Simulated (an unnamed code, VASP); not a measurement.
Two plane-wave programs on Zn

INCAR

```
SYSTEM = Zn
  ALGO = Normal
  EDIFF = 1E-6
  ENCUT = 400
  GGA = PE
  GGA_COMPAT = .FALSE.
  ISIF = 2
  ISMEAR = 0
  LASPH = .TRUE.
  LCHARG = .FALSE.
  LREAL = .FALSE.
  LWAVE = .FALSE.
  NBANDS = 12
  NELM = 120
  PREC = Accurate
  SIGMA = 0.1
```

KPOINTS

```
k-points
0
G
  8 8 4
  0 0 0
```

POSCAR

```
Zn
1.0
    3.1604698777     -2.1405319500      0.0000000000
    3.1604698777      2.1405319500      0.0000000000
   -1.2406701804      0.0000000000      6.9558432287
Zn
1
Direct
    0.0000000000      0.0000000000      0.0000000000
```

Input for the unnamed code:

```yaml
crystal:
  lattice:
    - [3.1604698777, -2.14053195, 0.0]
    - [3.1604698777, 2.14053195, 0.0]
    - [-1.2406701804, 0.0, 6.9558432287]
  atoms:
    - { symbol: Zn, position: [0.0, 0.0, 0.0] }
basis:
  ecutwfc: 420
  fft_grid_basis: typed
kpoints:
  mp_grid: { grid: [8, 8, 4] }
hamiltonian:
  xc: pbe
  pseudopotentials: { kind: paw }
scf:
  occupations: { method: gaussian, width: 0.1 }
output:
  forces: true
  stress: true
  eigenvalues: true
  bader: true
  write_density: true
  volumetric_format: npy
```

Alike in both runs: task single point; functional PBE; k mesh 8 × 8 × 4; occupations gaussian, width 0.1 eV; no spin polarisation.

|  | VASP | unnamed code |
| --- | --- | --- |
| version | VASP 6.6.1 | unnamed code |
| potentials or method | VASP PAW PBE potentials, release 64 (Zn), cutoff 400 eV | scalar-relativistic, plane waves, PAW |
| valence electrons in the cell | 12 | 12 |

|  | VASP | unnamed code | unnamed code less VASP |
| --- | --- | --- | --- |
| gap on the k mesh at the Fermi level (eV) | 1.93 | 1.93 | -0.001 |

With one functional, cell and mesh, what is left measures potentials, basis and numerics.

Cost of the runs:

- unnamed code: 13 s of wall time on 1 thread of an Arm Neoverse N1, started by `dft run input.yaml --threads 1 --pin off --max-ram 2560MiB --backend cpu --events-out ev --progress --plain --runs-dir out`.

Each run was timed once on a host shared with other jobs, which can slow it. A run may also have computed things that aren't shown. The unnamed code was a development build.
